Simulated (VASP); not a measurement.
# BN (F-43m) in VASP: further runs, part 2 of 2

VASP 6.6.1.

## 3. Relaxation of cell and atoms, r2SCAN, target pressure 102 GPa, at which the enthalpy is minimised

This run uses another cell than the first one, of 4.88 Å³/atom.

Input file POSCAR:

```
BN
1.0
    0.0000000000      1.6963664855      1.6963664855
    1.6963664855      0.0000000000      1.6963664855
    1.6963664855      1.6963664855      0.0000000000
B N
1 1
Direct
    0.0000000000      0.0000000000      0.0000000000
    0.2500000000      0.2500000000      0.2500000000
```

Input file INCAR.step1:

```
PREC     = Accurate       # precision mode
ENCUT    = 660            # plane-wave cutoff, eV
ISMEAR   = 0              # smearing method
SIGMA    = 0.01           # smearing width, eV
LREAL    = False          # projectors in reciprocal space
LASPH    = True           # aspherical terms in the spheres
NELM     = 120            # most SCF steps
GGA      = PE             # functional
ALGO     = Normal         # electronic algorithm
EDIFF    = 1E-5           # SCF threshold, eV
LWAVE    = True           # write WAVECAR
LCHARG   = False          # write CHGCAR
GGA_COMPAT= False        
IBRION   = 2              # ionic algorithm
ISIF     = 3              # what is computed and relaxed
EDIFFG   = -0.005         # ionic threshold
NELMIN   = 4            
NSW      = 100            # ionic steps
```

Input file INCAR.step2:

```
PREC     = Accurate       # precision mode
ENCUT    = 660            # plane-wave cutoff, eV
EDIFF    = 1E-7           # SCF threshold, eV
ISMEAR   = 0              # smearing method
SIGMA    = 0.01           # smearing width, eV
LREAL    = False          # projectors in reciprocal space
LASPH    = True           # aspherical terms in the spheres
NELM     = 120            # most SCF steps
ALGO     = Normal         # electronic algorithm
ISIF     = 3              # what is computed and relaxed
LWAVE    = False          # write WAVECAR
LCHARG   = False          # write CHGCAR
METAGGA  = R2SCAN         # meta-GGA
LMIXTAU  = True         
IBRION   = 2              # ionic algorithm
NSW      = 80             # ionic steps
EDIFFG   = -0.002         # ionic threshold
PSTRESS  = 1020.0       
ISTART   = 1            
GGA_COMPAT= False        
NELMIN   = 4
```

Input file KPOINTS:

```
Automatic mesh
0
Gamma
  12 12 12
```

Potentials or basis: VASP PAW PBE potentials, release 64 (B, N).

Command:

```console
cat potpaw_PBE.64/B/POTCAR potpaw_PBE.64/N/POTCAR > POTCAR
cp INCAR.step1 INCAR
mpirun -np 1 vasp_std > vasp.out
cp INCAR.step2 INCAR
mpirun -np 1 vasp_std > vasp.out
```

OUTCAR:

```text
PREC = Accurate
   ENCUT = 660
   EDIFF = 1E-7
   ISMEAR = 0
   LREAL = False
   LASPH = True
   NELM = 120
   ISIF = 3
   METAGGA = R2SCAN
   IBRION = 2
   NSW = 80
   EDIFFG = -0.002
   PSTRESS = 1020.0
   ISTART = 1
   NELMIN = 4

 ion  position               nearest neighbor table
   1  0.000  0.000  0.000-   2 1.47   2 1.47   2 1.47   2 1.47
   2  0.250  0.250  0.250-   1 1.47   1 1.47   1 1.47   1 1.47

  LATTYP: Found a face centered cubic cell.
 ALAT       =     3.3927329710

  Lattice vectors:

 A1 = (   0.0000000000,   1.6963664855,   1.6963664855)
 A2 = (   1.6963664855,   0.0000000000,   1.6963664855)
 A3 = (   1.6963664855,   1.6963664855,   0.0000000000)

Analysis of symmetry for initial positions (statically):
=====================================================================
 Subroutine PRICEL returns:
 Original cell was already a primitive cell.

 Routine SETGRP: Setting up the symmetry group for a
 face centered cubic supercell.

 Subroutine GETGRP returns: Found 24 space group operations
 (whereof 24 operations were pure point group operations)
 out of a pool of 48 trial point group operations.

The static configuration has the point symmetry T_d .

Analysis of symmetry for dynamics (positions and initial velocities):
=====================================================================
 Subroutine PRICEL returns:
 Original cell was already a primitive cell.

 Routine SETGRP: Setting up the symmetry group for a
 face centered cubic supercell.

 Subroutine GETGRP returns: Found 24 space group operations
 (whereof 24 operations were pure point group operations)
 out of a pool of 48 trial point group operations.

The dynamic configuration has the point symmetry T_d .

 Subroutine INISYM returns: Found 24 space group operations
 (whereof 24 operations are pure point group operations),
 and found     1 'primitive' translations

----------------------------------------------------------------------------------------

                                     Primitive cell

  volume of cell :       9.7631

  direct lattice vectors                    reciprocal lattice vectors
     0.000000000  1.696366486  1.696366486    -0.294747629  0.294747629  0.294747629
     1.696366486  0.000000000  1.696366486     0.294747629 -0.294747629  0.294747629
     1.696366486  1.696366486  0.000000000     0.294747629  0.294747629 -0.294747629

  length of vectors
     2.399024491  2.399024491  2.399024491     0.510517869  0.510517869  0.510517869

  position of ions in fractional coordinates (direct lattice)
     0.000000000  0.000000000  0.000000000
     0.250000000  0.250000000  0.250000000

  ion indices of the primitive-cell ions
   primitive index   ion index
                 1           1
                 2           2

----------------------------------------------------------------------------------------

 KPOINTS: Automatic mesh

Automatic generation of k-mesh.
 Grid dimensions read from file:
[... 23 lines left out ...]
  0.083333  0.000000  0.000000      8.000000
  0.166667  0.000000  0.000000      8.000000
  0.250000  0.000000  0.000000      8.000000
  0.333333  0.000000  0.000000      8.000000
  0.416667  0.000000  0.000000      8.000000
[... 16 lines left out ...]
  0.500000  0.166667  0.000000     24.000000
 -0.416667  0.166667  0.000000     24.000000
 [... further k-points ...]
   k-points           NKPTS =     72   k-points in BZ     NKDIM =     72   number of bands    NBANDS=      8
   number of dos      NEDOS =    301   number of ions     NIONS =      2
   total plane-waves  NPLWV =   8000
   dimension x,y,z NGX =    20 NGY =   20 NGZ =   20
   dimension x,y,z NGXF=    40 NGYF=   40 NGZF=   40
   ions per type =               1   1
   NGX,Y,Z   is equivalent  to a cutoff of  13.86, 13.86, 13.86 a.u.
   NGXF,Y,Z  is equivalent  to a cutoff of  27.72, 27.72, 27.72 a.u.
 SYSTEM =  unknown system
   PREC   = accura    normal or accurate (medium, high low for compatibility)
   ISTART =      1    job   : 0-new  1-cont  2-samecut
   ICHARG =      0    charge: 1-file 2-atom 10-const
   ISPIN  =      1    spin polarized calculation?
   LNONCOLLINEAR =      F non collinear calculations
   LSORBIT =      F    spin-orbit coupling
   LASPH  =      T    aspherical Exc in radial PAW
   ENCUT  =  660.0 eV  48.51 Ry    6.96 a.u.   5.03  5.03  5.03*2*pi/ulx,y,z
   NELM   =    120;   NELMIN=  4; NELMDL=  0     # of ELM steps
   EDIFF  = 0.1E-06   stopping-criterion for ELM
   LREAL  =      F    real-space projection
   EDIFFG = -.2E-02   stopping-criterion for IOM
   NSW    =     80    number of steps for IOM
   IBRION =      2    ionic relax: 0-MD 1-quasi-New 2-CG
   NFREE  =      1    steps in history (QN), initial steepest desc. (CG)
   ISIF   =      3    stress and relaxation
   ISYM   =      2    0-nonsym 1-usesym 2-fastsym
   POTIM  = 0.5000    time-step for ionic-motion
   TEBEG  =    0.0;   TEEND  =   0.0 temperature during run
   PSTRESS= 1020.0 pullay stress
   NELECT =       8.0000    total number of electrons
   NUPDOWN=      -1.0000    fix difference up-down
   EMIN   =  10.00;   EMAX   =-10.00  energy-range for DOS
   EFERMI =   0.00;   METHOD = LEGACY
   ISMEAR =     0;   SIGMA  =   0.01  broadening in eV -4-tet -1-fermi 0-gaus
   EFERMI_NEDOS =   21; number of points for ismear=-14 and -15
   IALGO  =     38    algorithm
   IMIX   =      4    mixing-type and parameters
     AMIX     =   0.40;   BMIX     =  1.00
     AMIX_MAG =   1.60;   BMIX_MAG =  1.00
  volume/ion in A,a.u.               =       4.88        32.94
  Fermi-wavevector in a.u.,A,eV,Ry     =   1.531940  2.894947 31.930707  2.346841
  Thomas-Fermi vector in A             =   2.639215
   LORBIT       =      0    0 simple, 1 ext, 2 COOP (PROOUT), +10 PAW based schemes
   METAGGA = R2SCAN    functional components
   LHFCALC =     F    Hartree Fock is set to
   AEXX    =    0.0000 exact exchange contribution
   IVDW    =     0    specifies the selected vdW correction
   LEPSILON=     F    determine dielectric tensor
   LRPA    =     F    only Hartree local field effects (RPA)
 conjugate gradient relaxation of ions
 non-spin polarized calculation
 Gauss-broadening in eV      SIGMA  =   0.01
  energy-cutoff  :      660.00
  volume of cell :        9.76
 maximum number of plane-waves:       388
   NGX =  9   NGY =  9   NGZ =  9

--------------------------------------- Ionic step        1  -------------------------------------------

 number of electron       8.0000000 magnetization

 Free energy of the ion-electron system (eV)
  ---------------------------------------------------
  ext. energy  EPLUGINS =         0.00000000
  ---------------------------------------------------
  free energy    TOTEN  =       -18.60180031 eV

  energy without entropy =      -18.60180031  energy(sigma->0) =      -18.60180031

------------------------ aborting loop because EDIFF is reached ----------------------------------------

  FORCE on cell =-STRESS in cart. coord.  units (eV):
  Direction    XX          YY          ZZ          XY          YZ          ZX
  --------------------------------------------------------------------------------------
  -------------------------------------------------------------------------------------
  Total        6.3272407      6.3272407      6.3272407     -0.0000000     -0.0000000     -0.0000000
  in kB     1038.3311720   1038.3311720   1038.3311720     -0.0000000     -0.0000000     -0.0000000
  external PRESSURE =      18.3311720 kB  Pullay stress =    1020.0000000 kB
[... 63 lines left out ...]
--------------------------------------- Ionic step        3  -------------------------------------------

 number of electron       8.0000000 magnetization

 Free energy of the ion-electron system (eV)
  ---------------------------------------------------
  ext. energy  EPLUGINS =         0.00000000
  ---------------------------------------------------
  free energy    TOTEN  =       -18.61731744 eV

  energy without entropy =      -18.61731744  energy(sigma->0) =      -18.61731744

 E-fermi :   9.8473     XC(G=0): -14.6748

 val. band max:        9.7388714404   @ k =   0.0000   0.0000   0.0000
 cond. band min:      14.9210484576   @ k =   0.5000   0.5000   0.0000
 fundamental gap:      5.1821770171
 Fermi energy:         9.8473415289

 k-point     1 :       0.0000    0.0000    0.0000
  band No.  band energies     occupation
      1     -13.9034      2.00000
      2       9.7389      2.00000
      3       9.7389      2.00000
      4       9.7389      2.00000
      5      20.1873      0.00000
      6      20.1873      0.00000
      7      20.1873      0.00000
      8      24.2181      0.00000
[... 243 lines left out ...]
 k-point    24 :      -0.4167    0.1667    0.0000
  band No.  band energies     occupation
      1      -8.1987      2.00000
      2      -2.4185      2.00000
      3       4.7368      2.00000
      4       6.5252      2.00000
      5      20.6715      0.00000
      6      24.3166      0.00000
      7      25.3619      0.00000
      8      29.2410      0.00000

 [... further k-points ...]
[... 5 lines left out ...]
  --------------------------------------------------------------------------------------
  -------------------------------------------------------------------------------------
  Total        6.2324689      6.2324689      6.2324689      0.0000000      0.0000000     -0.0000000
  in kB     1020.2539927   1020.2539927   1020.2539927      0.0000000      0.0000000     -0.0000000
  external PRESSURE =       0.2539927 kB  Pullay stress =    1020.0000000 kB
[... 21 lines left out ...]
  energy  without entropy=      -18.6173174365  energy(sigma->0) =      -18.61731744

  enthalpy is  TOTEN    =       -12.3864000853 eV   P V=        6.2309173512

 reached required accuracy - stopping structural energy minimisation
```

It took 2.9 min on 1 thread of Intel Xeon 8481C, shared host; peak memory 0.13 GiB.

What came out:

```
Free energy                                                : -18.6173 eV
Relaxed volume                                             : 4.89 Å³/atom
Relaxed cell                                               : a = 2.401 Å, b = 2.401 Å, c = 2.401 Å, α = 60.00°, β = 60.00°, γ = 60.00°
Space group after relaxing (to 0.1 Å)                      : F-43m (No. 216)
Energy change on relaxing (the run minimises the enthalpy) : -7.8 meV/atom
Ionic steps                                                : 3
Pressure after relaxing                                    : 102.0 GPa
Band gap on the k mesh                                     : 5.18 eV (least direct gap 10.45 eV)
```

Step by step:
```csv
step,energy change (eV),largest force (eV/Å),pressure (GPa),volume (Å³)
1,0.0000,0.0000,103.83,9.76
2,-0.0498,0.0000,97.98,9.84
3,-0.0155,0.0000,102.03,9.79
```

Final structure:
```cif
data_structure
_symmetry_space_group_name_H-M 'P 1'
_symmetry_Int_Tables_number 1
_cell_length_a 2.4010
_cell_length_b 2.4010
_cell_length_c 2.4010
_cell_angle_alpha 60.000
_cell_angle_beta 60.000
_cell_angle_gamma 60.000
_cell_volume 9.79
loop_
_atom_site_label
_atom_site_type_symbol
_atom_site_fract_x
_atom_site_fract_y
_atom_site_fract_z
_atom_site_occupancy
B1 B 0.00000 0.00000 0.00000 1
N1 N 0.25000 0.25000 0.25000 1
```

Caveat: the cell is relaxed towards a set pressure, so the run minimises the enthalpy, not the energy; the PAW data sets were made with another functional, which shifts forces and pressure a little.
